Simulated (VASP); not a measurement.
AlCo: single point with PBEsol

AlCo, a wire with vacuum:

```xyz
12
Lattice="14.6000 0.0000 0.0000 0.0000 14.9000 0.0000 0.0000 0.0000 2.6399" Properties=species:S:1:pos:R:3 pbc="T T T"
Al    5.5972    4.7559    0.0000
Al    5.9959    7.4500    0.0000
Al    5.5972   10.1441    0.0000
Al    9.0028    4.7559    0.0000
Al    8.6041    7.4500    0.0000
Al    9.0028   10.1441    0.0000
Co    4.3790    6.2991    1.3199
Co    4.3790    8.6009    1.3199
Co    7.3000    5.7851    1.3199
Co    7.3000    9.1149    1.3199
Co   10.2210    6.2991    1.3199
Co   10.2210    8.6009    1.3199
```

| Property | Result |
| --- | --- |
| Program | VASP 6.6.1 |
| Task | single point |
| Functional | PBEsol |
| Potentials or basis | VASP PAW PBE potentials, release 64 (Al, Co) |
| Cutoff | 520 eV |
| k mesh | 1 × 1 × 19 |
| Occupations | gaussian, width 0.05 eV |
| Spin | no spin polarisation |

```yaml
Largest_force: 0.025 eV/Å
Band_gap_on_the_k_mesh: zero (bands 36 and 37 overlap by 0.74 eV)
```

Forces on the atoms (eV/Å):
```
Al   0.011 -0.018  0.000
Al   0.011  0.000  0.000
Al   0.011  0.018  0.000
Al  -0.011 -0.018  0.000
Al  -0.011  0.000  0.000
Al  -0.011  0.018  0.000
Co  -0.025 -0.003  0.000
Co  -0.025  0.003  0.000
Co   0.000  0.006  0.000
Co   0.000 -0.006  0.000
Co   0.025 -0.003  0.000
Co   0.025  0.003  0.000
```

Levels at points of the mesh, in eV from the Fermi level:
```tsv
k point	band 34	band 35	band 36	band 37	band 38	band 39	band 40	band 41
(0.00, 0.00, 0.00)	-0.24	-0.23	-0.21	-0.15	-0.08	0.04	0.04	0.15
```

Run time: 5.7 min on 1 thread of Intel(R) Xeon(R) 6975P-C (Granite Rapids), on a shared host, peak memory 0.62 GiB.

Caveat: the PAW data sets were made with another functional, which shifts forces and pressure a little; the run has no spin polarisation. Spin polarisation is off, so any magnetic state and its effect on volume and gap are missing.
